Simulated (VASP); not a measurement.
# WSe2 in VASP: single point with r2SCAN

Aim: the single point of WSe2 with r2SCAN.

Program: VASP 6.6.1. These are calculated values, not measurements. Logs are shortened: lines on timing, memory, paths and dates and some standing lists are left out, and cuts for length are marked.

### Step 1. The cell of the first run

The cell holds a slab with vacuum, 3 atoms: a = 3.328 Å, b = 3.328 Å, c = 30.722 Å, α = 90.00°, β = 90.00°, γ = 120.00°.

### Step 2. Single point, r2SCAN

File POSCAR:

```
WSe2
1.0
    3.3278589548      0.0000000000      0.0000000000
   -1.6639294774      2.8820103951      0.0000000000
    0.0000000000      0.0000000000     30.7219297216
W Se
1 2
Direct
    0.0000000000      0.0000000000      0.2929503479
    0.3333333333      0.6666666667      0.3473969715
    0.6666666667      0.3333333333      0.2385037243
```

File INCAR.step1:

```
  PREC = Accurate
  ENCUT = 440
  ISMEAR = -1
  SIGMA = 0.02
  LREAL = False
  LASPH = True
  NELM = 120
  LDIPOL = True
  IDIPOL = 3
  DIPOL = 0.5 0.5 0.293
  NBANDS = 20
  GGA = PE
  ALGO = Normal
  EDIFF = 1E-5
  LWAVE = True
  LCHARG = False
  GGA_COMPAT = False
  NELMDL = -8
```

File INCAR.step2:

```
  PREC = Accurate
  ENCUT = 440
  EDIFF = 1E-6
  ISMEAR = -1
  SIGMA = 0.02
  LREAL = False
  LASPH = True
  NELM = 120
  ALGO = Normal
  ISIF = 2
  LWAVE = False
  LCHARG = False
  LDIPOL = True
  IDIPOL = 3
  DIPOL = 0.5 0.5 0.293
  METAGGA = R2SCAN
  LMIXTAU = True
  NBANDS = 20
  ISTART = 1
  GGA_COMPAT = False
```

File KPOINTS:

```
Automatic mesh
0
Gamma
  12 12 1
```

Potentials or basis: VASP PAW PBE potentials, release 64 (W_sv, Se).

Command:

```sh
cat potpaw_PBE.64/W_sv/POTCAR potpaw_PBE.64/Se/POTCAR > POTCAR
cp INCAR.step1 INCAR
mpirun -np 1 vasp_std > vasp.out
cp INCAR.step2 INCAR
mpirun -np 1 vasp_std > vasp.out
```

OUTCAR:

```text
PREC = Accurate
   ENCUT = 440
   EDIFF = 1E-6
   ISMEAR = -1
   LREAL = False
   LASPH = True
   NELM = 120
   ISIF = 2
   METAGGA = R2SCAN
   ISTART = 1

 ion  position               nearest neighbor table
   1  0.000  0.000  0.293-   2 2.55   3 2.55   2 2.55   3 2.55   2 2.55   3 2.55
   2  0.333  0.667  0.347-   1 2.55   1 2.55   1 2.55
   3  0.667  0.333  0.239-   1 2.55   1 2.55   1 2.55

  LATTYP: Found a hexagonal cell.
 ALAT       =     3.3278589548
 C/A-ratio  =     9.2317403288

  Lattice vectors:

 A1 = (   3.3278589548,   0.0000000000,   0.0000000000)
 A2 = (  -1.6639294774,   2.8820103951,   0.0000000000)
 A3 = (   0.0000000000,   0.0000000000,  30.7219297216)

Analysis of symmetry for initial positions (statically):
=====================================================================
 Subroutine PRICEL returns:
 Original cell was already a primitive cell.

 Routine SETGRP: Setting up the symmetry group for a
 hexagonal supercell.

 Subroutine GETGRP returns: Found 12 space group operations
 (whereof  6 operations were pure point group operations)
 out of a pool of 24 trial point group operations.

The static configuration has the point symmetry C_3v.
 The point group associated with its full space group is D_3d.

Analysis of symmetry for dynamics (positions and initial velocities):
=====================================================================
 Subroutine PRICEL returns:
 Original cell was already a primitive cell.

 Routine SETGRP: Setting up the symmetry group for a
 hexagonal supercell.

 Subroutine GETGRP returns: Found 12 space group operations
 (whereof  6 operations were pure point group operations)
 out of a pool of 24 trial point group operations.

The dynamic configuration has the point symmetry C_3v.
 The point group associated with its full space group is D_3d.

 Subroutine INISYM returns: Found 12 space group operations
 (whereof  6 operations are pure point group operations),
 and found     1 'primitive' translations

----------------------------------------------------------------------------------------

                                     Primitive cell

  volume of cell :     294.6517

  direct lattice vectors                    reciprocal lattice vectors
     3.327858955  0.000000000  0.000000000     0.300493505  0.173490006  0.000000000
    -1.663929477  2.882010395  0.000000000     0.000000000  0.346980011  0.000000000
     0.000000000  0.000000000 30.721929722     0.000000000  0.000000000  0.032550039

  length of vectors
     3.327858955  3.327858955 30.721929722     0.346980011  0.346980011  0.032550039

  position of ions in fractional coordinates (direct lattice)
     0.000000000  0.000000000  0.292950348
     0.333333333  0.666666667  0.347396971
     0.666666667  0.333333333  0.238503724

  ion indices of the primitive-cell ions
   primitive index   ion index
                 1           1
                 2           2
                 3           3

----------------------------------------------------------------------------------------

 KPOINTS: Automatic mesh

Automatic generation of k-mesh.
 Grid dimensions read from file:
 generate k-points for:   12   12    1

 Generating k-lattice:

  Cartesian coordinates                     Fractional coordinates (reciprocal lattice)
     0.025041125  0.014457500  0.000000000     0.083333333 -0.000000000  0.000000000
     0.000000000  0.028915001  0.000000000     0.000000000  0.083333333  0.000000000
     0.000000000  0.000000000  0.032550039     0.000000000  0.000000000  1.000000000

  Length of vectors
     0.028915001  0.028915001  0.032550039

  Shift w.r.t. Gamma in fractional coordinates (k-lattice)
     0.000000000  0.000000000  0.000000000

 Subroutine IBZKPT returns following result:
 ===========================================

 Found     19 irreducible k-points:

 Following reciprocal coordinates:
            Coordinates               Weight
  0.000000  0.000000  0.000000      1.000000
  0.083333  0.000000  0.000000      6.000000
  0.166667  0.000000  0.000000      6.000000
  0.250000 -0.000000  0.000000      6.000000
  0.333333 -0.000000  0.000000      6.000000
  0.416667  0.000000  0.000000      6.000000
[... 11 lines left out ...]
  0.333333  0.250000  0.000000     12.000000
  0.333333  0.333333  0.000000      2.000000
   k-points           NKPTS =     19   k-points in BZ     NKDIM =     19   number of bands    NBANDS=     20
   number of dos      NEDOS =    301   number of ions     NIONS =      3
   total plane-waves  NPLWV = 120960
   dimension x,y,z NGX =    24 NGY =   24 NGZ =  210
   dimension x,y,z NGXF=    48 NGYF=   48 NGZF=  420
   ions per type =               1   2
   NGX,Y,Z   is equivalent  to a cutoff of  11.99, 11.99, 11.36 a.u.
   NGXF,Y,Z  is equivalent  to a cutoff of  23.98, 23.98, 22.73 a.u.
 SYSTEM =  unknown system
   PREC   = accura    normal or accurate (medium, high low for compatibility)
   ISTART =      1    job   : 0-new  1-cont  2-samecut
   ICHARG =      0    charge: 1-file 2-atom 10-const
   ISPIN  =      1    spin polarized calculation?
   LNONCOLLINEAR =      F non collinear calculations
   LSORBIT =      F    spin-orbit coupling
   LASPH  =      T    aspherical Exc in radial PAW
   ENCUT  =  440.0 eV  32.34 Ry    5.69 a.u.   5.69  5.69 52.54*2*pi/ulx,y,z
   NELM   =    120;   NELMIN=  2; NELMDL=  0     # of ELM steps
   EDIFF  = 0.1E-05   stopping-criterion for ELM
   LREAL  =      F    real-space projection
   EDIFFG = 0.1E-04   stopping-criterion for IOM
   NSW    =      0    number of steps for IOM
   IBRION =     -1    ionic relax: 0-MD 1-quasi-New 2-CG
   NFREE  =      0    steps in history (QN), initial steepest desc. (CG)
   ISIF   =      2    stress and relaxation
   ISYM   =      2    0-nonsym 1-usesym 2-fastsym
   POTIM  = 0.5000    time-step for ionic-motion
   TEBEG  =    0.0;   TEEND  =   0.0 temperature during run
   PSTRESS=    0.0 pullay stress
   NELECT =      26.0000    total number of electrons
   NUPDOWN=      -1.0000    fix difference up-down
   EMIN   =  10.00;   EMAX   =-10.00  energy-range for DOS
   EFERMI =   0.00;   METHOD = LEGACY
   ISMEAR =    -1;   SIGMA  =   0.02  broadening in eV -4-tet -1-fermi 0-gaus
   EFERMI_NEDOS =   21; number of points for ismear=-14 and -15
   IALGO  =     38    algorithm
   IMIX   =      4    mixing-type and parameters
     AMIX     =   0.40;   BMIX     =  1.00
     AMIX_MAG =   1.60;   BMIX_MAG =  1.00
  volume/ion in A,a.u.               =      98.22       662.80
  Fermi-wavevector in a.u.,A,eV,Ry     =   0.728836  1.377300  7.227435  0.531201
  Thomas-Fermi vector in A             =   1.820408
   LORBIT       =      0    0 simple, 1 ext, 2 COOP (PROOUT), +10 PAW based schemes
   METAGGA = R2SCAN    functional components
   LHFCALC =     F    Hartree Fock is set to
   AEXX    =    0.0000 exact exchange contribution
   IVDW    =     0    specifies the selected vdW correction
   LEPSILON=     F    determine dielectric tensor
   LRPA    =     F    only Hartree local field effects (RPA)
 non-spin polarized calculation
  energy-cutoff  :      440.00
  volume of cell :      294.65
 maximum number of plane-waves:      6212
 NGX is ok and might be reduce to    24
   NGX = 11   NGY = 11   NGZ =105

 number of electron      26.0000000 magnetization

 dipolmoment           0.000000      0.000000      0.000000 electrons x Angstroem

 Free energy of the ion-electron system (eV)
  ---------------------------------------------------
  ext. energy  EPLUGINS =         0.00000000
  ---------------------------------------------------
  free energy    TOTEN  =       -80.88251046 eV

  energy without entropy =      -80.88103466  energy(sigma->0) =      -80.88177256

 E-fermi :  -2.1271     XC(G=0):  -2.6187

 val. band max:       -2.1679355115   @ k =   0.2500   0.2500   0.0000
 cond. band min:      -2.0731898930   @ k =   0.1667   0.1667   0.0000
 fundamental gap:      0.0947456184
 Fermi energy:        -2.1271332865

 k-point     1 :       0.0000    0.0000    0.0000
  band No.  band energies     occupation
      1     -79.0736      2.00000
      2     -42.6075      2.00000
      3     -42.6075      2.00000
      4     -42.5491      2.00000
      5     -18.3246      2.00000
      6     -17.0952      2.00000
[... 12 lines left out ...]
     19       2.2412      0.00000
     20       2.4071      0.00000

 k-point     2 :       0.0833    0.0000    0.0000
  band No.  band energies     occupation
      1     -79.0730      2.00000
      2     -42.6224      2.00000
      3     -42.6110      2.00000
      4     -42.5461      2.00000
      5     -18.2144      2.00000
      6     -17.0517      2.00000
[... 12 lines left out ...]
     19       2.3865      0.00000
     20       2.5472      0.00000

 k-point     3 :       0.1667    0.0000    0.0000
  band No.  band energies     occupation
      1     -79.0711      2.00000
      2     -42.6629      2.00000
      3     -42.6206      2.00000
      4     -42.5381      2.00000
      5     -17.8981      2.00000
      6     -16.9276      2.00000
[... 12 lines left out ...]
     19       2.7926      0.00000
     20       2.9436      0.00000

 k-point     4 :       0.2500   -0.0000    0.0000
  band No.  band energies     occupation
      1     -79.0686      2.00000
      2     -42.7178      2.00000
      3     -42.6337      2.00000
      4     -42.5272      2.00000
      5     -17.4257      2.00000
      6     -16.7392      2.00000
[... 314 lines left out ...]
 k-point    18 :       0.3333    0.2500    0.0000
  band No.  band energies     occupation
      1     -79.0627      2.00000
      2     -42.7869      2.00000
      3     -42.7244      2.00000
      4     -42.5012      2.00000
      5     -16.1787      2.00000
      6     -16.0095      2.00000
[... 12 lines left out ...]
     19       4.7665      0.00000
     20       5.5404      0.00000

 k-point    19 :       0.3333    0.3333    0.0000
  band No.  band energies     occupation
      1     -79.0624      2.00000
      2     -42.7602      2.00000
      3     -42.7602      2.00000
      4     -42.4998      2.00000
      5     -16.0301      2.00000
      6     -16.0301      2.00000
[... 12 lines left out ...]
     19       5.6813      0.00000
     20       5.6814      0.00000

------------------------ aborting loop because EDIFF is reached ----------------------------------------

 vacuum level on the upper side and lower side of the slab       (xc-potential included)         0.031         0.031

  FORCE on cell =-STRESS in cart. coord.  units (eV):
  Direction    XX          YY          ZZ          XY          YZ          ZX
  --------------------------------------------------------------------------------------
  -------------------------------------------------------------------------------------
  Total        0.0867354      0.0867354      0.0950484      0.0000000      0.0000000      0.0000000
  in kB        0.4716266      0.4716266      0.5168286      0.0000000      0.0000000      0.0000000
  external PRESSURE =       0.4866939 kB  Pullay stress =       0.0000000 kB

 VOLUME and BASIS-vectors are now :
 -----------------------------------------------------------------------------
  energy-cutoff  :      440.00
  volume of cell :      294.65
      direct lattice vectors                 reciprocal lattice vectors
     3.327858955  0.000000000  0.000000000     0.300493505  0.173490006  0.000000000
    -1.663929477  2.882010395  0.000000000     0.000000000  0.346980011  0.000000000
     0.000000000  0.000000000 30.721929722     0.000000000  0.000000000  0.032550039

 POSITION                                       TOTAL-FORCE (eV/Angst)
 -----------------------------------------------------------------------------------
      0.00000      0.00000      9.00000         0.000000     -0.000000      0.000000
     -0.00000      1.92134     10.67271         0.000000      0.000000      0.034459
      1.66393      0.96067      7.32729        -0.000000     -0.000000     -0.034459
 -----------------------------------------------------------------------------------
    total drift:                                0.000000      0.000000      0.000004

  FREE ENERGIE OF THE ION-ELECTRON SYSTEM (eV)
  ---------------------------------------------------
  free  energy   TOTEN  =       -80.8825104603 eV

  energy  without entropy=      -80.8810346622  energy(sigma->0) =      -80.88177256

 vacuum level on the upper side and lower side of the slab         2.324         2.324
```

Wall time 7.6 min (1 thread of Intel Xeon (Emerald Rapids), shared host); peak memory 0.42 GiB.

What came out:

```yaml
Free_energy: -80.8825 eV
Largest_force: 0.034 eV/Å
Band_gap_on_the_k_mesh: zero (bands 13 and 14 overlap by 0.64 eV)
```

Forces on the atoms (eV/Å):
```
W    0.000  0.000  0.000
Se   0.000  0.000  0.034
Se   0.000  0.000 -0.034
```

Caveat: the PAW data sets were made with another functional, which shifts forces and pressure a little; spin-orbit coupling is left out, which moves the levels of the heavy elements.

The gap in the log of VASP goes by the Fermi energy; the results here count the filled bands.